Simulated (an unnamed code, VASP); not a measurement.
## Two plane-wave programs on CsNiSn

```xyz
3
Lattice="3.6291 0.0000 0.0000 0.0000 3.6291 0.0000 0.0000 0.0000 7.2854" Properties=species:S:1:pos:R:3 pbc="T T T"
Cs    0.0000    0.0000    0.0000
Ni    1.8145    1.8145    3.6427
Sn    0.0000    0.0000    3.6427
```

Alike in both runs: functional PBE; k mesh 12 × 12 × 6; occupations gaussian, width 0.1 eV; no spin polarisation.

The unnamed code relaxed the structure, and its values are those at the end. VASP's run is a single point on that final structure, the one shown.

```csv
,VASP,unnamed code
version,VASP 6.6.1,unnamed code
potentials or method,"VASP PAW PBE potentials, release 64 (Cs_sv, Ni, Sn_d)","scalar-relativistic, plane waves, PAW"
plane-wave cutoff (eV),520,420
valence electrons in the cell,33,41
```

VASP gave:

| Property | Result |
| --- | --- |
| gap on the k mesh at the Fermi level (eV) | none |
| pressure (GPa) | 0.1 |

**Question.** What did the unnamed code give for the same quantities?

**Answer.** gap on the k mesh at the Fermi level (eV): none; pressure (GPa): 0.0.

A gap of «none» marks a metal or a gap that the smearing closes. The functional is the same, so the differences come from potentials, cutoffs and numerics. VASP's potentials hold 33 valence electrons a cell and the unnamed code's 41, so a difference there can come from the potentials and not from the codes.

Neither program's run includes spin-orbit coupling.

Time and hardware:

|  | unnamed code | VASP |
| --- | --- | --- |
| wall time | 59 s | not given |
| run on | 1 thread | 1 core |
| processor | Arm Neoverse V2 | AMD EPYC 9R45 (Zen 5) |
| launch command | `dft run input.yaml --threads 1 --pin off --max-ram 2560MiB --backend cpu --events-out ev --progress --plain --runs-dir out` | `mpirun -np 1 vasp_std > vasp.out` |

Each run was timed once on a host shared with other jobs, which can slow it. The unnamed code's time covers its whole relaxation, of 4 steps. The unnamed code was a development build.
